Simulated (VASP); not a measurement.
# Ge (C2/c) in VASP: single point with PBE

Aim: the single point of Ge with PBE.

Everything below comes from runs of VASP 6.6.1. Logs are shortened: lines on timing, memory, paths and dates and some standing lists are left out, and cuts for length are marked.

### Step 1. The cell of the first run

It takes space group C2/c (No. 15, monoclinic). Conventional cell: a = 5.470 Å, b = 13.552 Å, c = 4.027 Å, α = 90.00°, β = 104.62°, γ = 90.00°. Ge (site symmetry 1) has 4 Ge at 2.48 to 2.53 Å within 3.3 Å. Ge (site symmetry 2) has 4 Ge at 2.48 to 2.51 Å within 3.3 Å.

The cell was generated, and may not be a known phase.

### Step 2. Single point, PBE

File INCAR:

```
  PREC = Accurate
  ENCUT = 500
  EDIFF = 1E-6
  ISMEAR = 0
  SIGMA = 0.02
  LREAL = False
  LASPH = True
  NELM = 120
  ALGO = Normal
  ISIF = 2
  LWAVE = False
  LCHARG = True
  GGA = PE
  LVHAR = True
  NBANDS = 51
  GGA_COMPAT = False
  KPAR = 4
```

File KPOINTS:

```
Automatic mesh
0
Gamma
  8 8 10
```

File POSCAR:

```
Ge
1.0
    2.7351824211     -6.7759822227      0.0131855296
    2.7351824211      6.7759822227      0.0131855296
   -1.0353817978      0.0000000000      3.8914802473
Ge
6
Direct
    0.1896842256      0.5312354052      0.9550664289
    0.8103157744      0.4687645948      0.0449335711
    0.5312354052      0.1896842256      0.4550664289
    0.4687645948      0.8103157744      0.5449335711
    0.9466631538      0.0533368462      0.7500000000
    0.0533368462      0.9466631538      0.2500000000
```

Potentials or basis: VASP PAW PBE potentials, release 64 (Ge_d).

Launch:

```
$ cat potpaw_PBE.64/Ge_d/POTCAR > POTCAR
$ mpirun -np 4 vasp_std > vasp.out
```

OUTCAR:

```text
PREC = Accurate
   ENCUT = 500
   EDIFF = 1E-6
   ISMEAR = 0
   LREAL = False
   LASPH = True
   NELM = 120
   ISIF = 2
   GGA = PE

 ion  position               nearest neighbor table
   1  0.190  0.531  0.955-   4 2.48   5 2.51   4 2.52   2 2.53
   2  0.810  0.469  0.045-   3 2.48   6 2.51   3 2.52   1 2.53
   3  0.531  0.190  0.455-   2 2.48   6 2.51   2 2.52   4 2.53
   4  0.469  0.810  0.545-   1 2.48   5 2.51   1 2.52   3 2.53
   5  0.947  0.053  0.750-   6 2.48   6 2.48   1 2.51   4 2.51
   6  0.053  0.947  0.250-   5 2.48   5 2.48   2 2.51   3 2.51

  LATTYP: Found a base centered monoclinic cell.
 ALAT       =     5.4704284055
 B/A-ratio  =     2.4773131903
 C/A-ratio  =     0.7361149328
 COS(beta)  =    -0.2524570648

  Lattice vectors:

 A1 = (   2.7351824211,  -6.7759822227,   0.0131855296)
 A2 = (   2.7351824211,   6.7759822227,   0.0131855296)
 A3 = (  -1.0353817978,   0.0000000000,   3.8914802473)

Analysis of symmetry for initial positions (statically):
=====================================================================
 Subroutine PRICEL returns:
 Original cell was already a primitive cell.

 Routine SETGRP: Setting up the symmetry group for a
 base centered monoclinic supercell.

 Subroutine GETGRP returns: Found  4 space group operations
 (whereof  2 operations were pure point group operations)
 out of a pool of  4 trial point group operations.

The static configuration has the point symmetry S_2 .
 The point group associated with its full space group is C_2h.

Analysis of symmetry for dynamics (positions and initial velocities):
=====================================================================
 Subroutine PRICEL returns:
 Original cell was already a primitive cell.

 Routine SETGRP: Setting up the symmetry group for a
 base centered monoclinic supercell.

 Subroutine GETGRP returns: Found  4 space group operations
 (whereof  2 operations were pure point group operations)
 out of a pool of  4 trial point group operations.

The dynamic configuration has the point symmetry S_2 .
 The point group associated with its full space group is C_2h.

 Subroutine INISYM returns: Found  4 space group operations
 (whereof  2 operations are pure point group operations),
 and found     1 'primitive' translations

----------------------------------------------------------------------------------------

                                     Primitive cell

  volume of cell :     144.4309

  direct lattice vectors                    reciprocal lattice vectors
     2.735182421 -6.775982223  0.013185530     0.182568998 -0.073790040  0.048574991
     2.735182421  6.775982223  0.013185530     0.182568998  0.073790040  0.048574991
    -1.035381798  0.000000000  3.891480247    -0.001237200  0.000000000  0.256642450

  length of vectors
     7.307210947  7.307210947  4.026864038     0.202819966  0.202819966  0.256645432

  position of ions in fractional coordinates (direct lattice)
     0.189684226  0.531235405  0.955066429
     0.810315774  0.468764595  0.044933571
     0.531235405  0.189684226  0.455066429
     0.468764595  0.810315774  0.544933571
     0.946663154  0.053336846  0.750000000
     0.053336846  0.946663154  0.250000000

  ion indices of the primitive-cell ions
   primitive index   ion index
                 1           1
                 2           2
                 3           3
                 4           4
                 5           5
                 6           6

----------------------------------------------------------------------------------------

 KPOINTS: Automatic mesh

Automatic generation of k-mesh.
 Grid dimensions read from file:
 generate k-points for:    8    8   10

 Generating k-lattice:

  Cartesian coordinates                     Fractional coordinates (reciprocal lattice)
     0.022821125 -0.009223755  0.006071874     0.125000000  0.000000000  0.000000000
     0.022821125  0.009223755  0.006071874     0.000000000  0.125000000  0.000000000
    -0.000123720  0.000000000  0.025664245     0.000000000  0.000000000  0.100000000

  Length of vectors
     0.025352496  0.025352496  0.025664543

  Shift w.r.t. Gamma in fractional coordinates (k-lattice)
     0.000000000  0.000000000  0.000000000

 Subroutine IBZKPT returns following result:
 ===========================================

 Found    186 irreducible k-points:

 Following reciprocal coordinates:
            Coordinates               Weight
  0.000000  0.000000  0.000000      1.000000
  0.125000  0.000000  0.000000      4.000000
  0.250000  0.000000  0.000000      4.000000
  0.375000 -0.000000  0.000000      4.000000
  0.500000  0.000000  0.000000      2.000000
  0.125000  0.125000  0.000000      2.000000
[... 16 lines left out ...]
  0.125000  0.000000  0.100000      4.000000
  0.250000  0.000000  0.100000      4.000000
 [... further k-points ...]
   k-points           NKPTS =    186   k-points in BZ     NKDIM =    186   number of bands    NBANDS=     51
   number of dos      NEDOS =    301   number of ions     NIONS =      6
   total plane-waves  NPLWV =  87480
   dimension x,y,z NGX =    54 NGY =   54 NGZ =   30
   dimension x,y,z NGXF=   108 NGYF=  108 NGZF=   60
   ions per type =               6
   NGX,Y,Z   is equivalent  to a cutoff of  12.29, 12.29, 12.39 a.u.
   NGXF,Y,Z  is equivalent  to a cutoff of  24.57, 24.57, 24.77 a.u.
 SYSTEM =  unknown system
   PREC   = accura    normal or accurate (medium, high low for compatibility)
   ISTART =      0    job   : 0-new  1-cont  2-samecut
   ICHARG =      2    charge: 1-file 2-atom 10-const
   ISPIN  =      1    spin polarized calculation?
   LNONCOLLINEAR =      F non collinear calculations
   LSORBIT =      F    spin-orbit coupling
   LASPH  =      T    aspherical Exc in radial PAW
   ENCUT  =  500.0 eV  36.75 Ry    6.06 a.u.  13.32 13.32  7.34*2*pi/ulx,y,z
   NELM   =    120;   NELMIN=  2; NELMDL= -5     # of ELM steps
   EDIFF  = 0.1E-05   stopping-criterion for ELM
   LREAL  =      F    real-space projection
   EDIFFG = 0.1E-04   stopping-criterion for IOM
   NSW    =      0    number of steps for IOM
   IBRION =     -1    ionic relax: 0-MD 1-quasi-New 2-CG
   NFREE  =      0    steps in history (QN), initial steepest desc. (CG)
   ISIF   =      2    stress and relaxation
   ISYM   =      2    0-nonsym 1-usesym 2-fastsym
   POTIM  = 0.5000    time-step for ionic-motion
   TEBEG  =    0.0;   TEEND  =   0.0 temperature during run
   PSTRESS=    0.0 pullay stress
   NELECT =      84.0000    total number of electrons
   NUPDOWN=      -1.0000    fix difference up-down
   EMIN   =  10.00;   EMAX   =-10.00  energy-range for DOS
   EFERMI =   0.00;   METHOD = LEGACY
   ISMEAR =     0;   SIGMA  =   0.02  broadening in eV -4-tet -1-fermi 0-gaus
   EFERMI_NEDOS =   21; number of points for ismear=-14 and -15
   IALGO  =     38    algorithm
   IMIX   =      4    mixing-type and parameters
     AMIX     =   0.40;   BMIX     =  1.00
     AMIX_MAG =   1.60;   BMIX_MAG =  1.00
  volume/ion in A,a.u.               =      24.07       162.44
  Fermi-wavevector in a.u.,A,eV,Ry     =   1.366516  2.582340 25.407039  1.867365
  Thomas-Fermi vector in A             =   2.492649
   LORBIT       =      0    0 simple, 1 ext, 2 COOP (PROOUT), +10 PAW based schemes
   GGA     = PE    functional components
   LHFCALC =     F    Hartree Fock is set to
   AEXX    =    0.0000 exact exchange contribution
   IVDW    =     0    specifies the selected vdW correction
   LEPSILON=     F    determine dielectric tensor
   LRPA    =     F    only Hartree local field effects (RPA)
 non-spin polarized calculation
 Gauss-broadening in eV      SIGMA  =   0.02
  energy-cutoff  :      500.00
  volume of cell :      144.43
 maximum number of plane-waves:      3688
 NGX is ok and might be reduce to    54

 number of electron      84.0000013 magnetization

 Free energy of the ion-electron system (eV)
  ---------------------------------------------------
  ext. energy  EPLUGINS =         0.00000000
  ---------------------------------------------------
  free energy    TOTEN  =       -26.55902187 eV

  energy without entropy =      -26.55902187  energy(sigma->0) =      -26.55902187

 E-fermi :   4.2337     XC(G=0):  -9.6392

 val. band max:        4.1456190990   @ k =   0.3750   0.2500  -0.0000
 cond. band min:       4.4946927884   @ k =   0.5000   0.1250   0.0000
 fundamental gap:      0.3490736894
 Fermi energy:         4.2337327895

 k-point     1 :       0.0000    0.0000    0.0000
  band No.  band energies     occupation
      1     -20.4375      2.00000
      2     -20.3973      2.00000
      3     -20.3939      2.00000
      4     -20.3848      2.00000
      5     -20.3819      2.00000
      6     -20.3772      2.00000
[... 43 lines left out ...]
     50       8.8711      0.00000
     51      10.1522      0.00000

 k-point     2 :       0.1250    0.0000    0.0000
  band No.  band energies     occupation
      1     -20.4378      2.00000
      2     -20.4013      2.00000
      3     -20.3928      2.00000
      4     -20.3872      2.00000
      5     -20.3795      2.00000
      6     -20.3716      2.00000
[... 43 lines left out ...]
     50       8.9868      0.00000
     51      10.0386      0.00000

 k-point     3 :       0.2500    0.0000    0.0000
  band No.  band energies     occupation
      1     -20.4385      2.00000
      2     -20.4064      2.00000
      3     -20.3917      2.00000
      4     -20.3910      2.00000
      5     -20.3732      2.00000
      6     -20.3666      2.00000
[... 43 lines left out ...]
     50       8.6446      0.00000
     51       9.7148      0.00000
[... 1027 lines left out ...]
 k-point    23 :       0.1250    0.0000    0.1000
  band No.  band energies     occupation
      1     -20.4414      2.00000
      2     -20.4026      2.00000
      3     -20.3921      2.00000
      4     -20.3903      2.00000
      5     -20.3784      2.00000
      6     -20.3669      2.00000
[... 43 lines left out ...]
     50       8.4367      0.00000
     51       9.5840      0.00000

 k-point    24 :       0.2500    0.0000    0.1000
  band No.  band energies     occupation
      1     -20.4422      2.00000
      2     -20.4073      2.00000
      3     -20.3933      2.00000
      4     -20.3903      2.00000
      5     -20.3691      2.00000
      6     -20.3651      2.00000
[... 43 lines left out ...]
     50       8.7102      0.00000
     51       9.1340      0.00000

 [... further k-points ...]

------------------------ aborting loop because EDIFF is reached ----------------------------------------

  FORCE on cell =-STRESS in cart. coord.  units (eV):
  Direction    XX          YY          ZZ          XY          YZ          ZX
  --------------------------------------------------------------------------------------
  -------------------------------------------------------------------------------------
  Total       -0.0564112     -0.0406497     -0.0824637      0.0000000      0.0000000      0.0179184
  in kB       -0.6257712     -0.4509282     -0.9147727      0.0000000      0.0000000      0.1987690
  external PRESSURE =      -0.6638240 kB  Pullay stress =       0.0000000 kB

 VOLUME and BASIS-vectors are now :
 -----------------------------------------------------------------------------
  energy-cutoff  :      500.00
  volume of cell :      144.43
      direct lattice vectors                 reciprocal lattice vectors
     2.735182421 -6.775982223  0.013185530     0.182568998 -0.073790040  0.048574991
     2.735182421  6.775982223  0.013185530     0.182568998  0.073790040  0.048574991
    -1.035381798  0.000000000  3.891480247    -0.001237200  0.000000000  0.256642450

 POSITION                                       TOTAL-FORCE (eV/Angst)
 -----------------------------------------------------------------------------------
      0.98299      2.31434      3.72613        -0.002545     -0.000938      0.007759
      3.45199     -2.31434      0.19172         0.002545      0.000938     -0.007759
      1.50068     -2.31434      1.78039        -0.002545      0.000938      0.007759
      2.93430      2.31434      2.13746         0.002545     -0.000938     -0.007759
      1.95865     -6.05316      2.93180         0.000000      0.004806     -0.000000
      2.47634      6.05316      0.98606         0.000000     -0.004806      0.000000
 -----------------------------------------------------------------------------------
    total drift:                               -0.000000     -0.000000      0.000000

  FREE ENERGIE OF THE ION-ELECTRON SYSTEM (eV)
  ---------------------------------------------------
  free  energy   TOTEN  =       -26.5590218723 eV

  energy  without entropy=      -26.5590218723  energy(sigma->0) =      -26.55902187
```

Run time: 10 min. Hardware: 4 MPI ranks of Oxide Virtual Turin-like, shared host; peak memory 0.86 GiB.

Results:

```
Free energy            : -26.5590 eV
Pressure               : -0.1 GPa
Largest force          : 0.008 eV/Å
Band gap on the k mesh : 0.35 eV (least direct gap 0.37 eV)
```

Forces in eV/Å, atoms in the order of the input:
```
Ge  -0.003 -0.001  0.008
Ge   0.003  0.001 -0.008
Ge  -0.003  0.001  0.008
Ge   0.003 -0.001 -0.008
Ge   0.000  0.005  0.000
Ge   0.000 -0.005  0.000
```
